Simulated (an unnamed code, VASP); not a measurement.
## Two plane-wave programs on Ni

```
Ni
1.0
     3.77719    0.00000    0.00000
    -1.88860    3.27114    0.00000
     0.00000    0.00000    2.28439
Ni
3
Cartesian
  1.8886 3.2711 2.2844
  0.0000 2.1808 1.1422
  1.8886 1.0904 1.1422
```

Alike in both runs: task single point; functional LDA; k mesh 11 × 11 × 15; occupations fermi-dirac, width 0.05 eV; collinear spin.

```csv
,VASP,unnamed code
version,VASP 6.6.1,unnamed code
potentials or method,"VASP PAW LDA potentials, release 64 (Ni), cutoff 520 eV","plane waves (420 eV) with PAW, scalar-relativistic"
valence electrons in the cell,30,54
```

|  | VASP | unnamed code | unnamed code less VASP |
| --- | --- | --- | --- |
| pressure (GPa) | 23.8 | 24.4 | +0.62 |
| traceless stress, the component that is largest in VASP (GPa) | -1.75 | -1.26 | +0.488 |
| net moment per atom (μB) | 0.47 | 0.50 | +0.038 |
| size of the moment on the site where the two differ most (μB) | 0.46 | 0.52 | +0.063 |

LDA's correlation is that of Perdew and Zunger in VASP and of Perdew and Wang (1992) in the unnamed code. Site moments also hang on the region over which each program counts them. VASP's potentials hold 30 valence electrons a cell and the unnamed code's 54, so a difference there can come from the potentials and not from the codes.
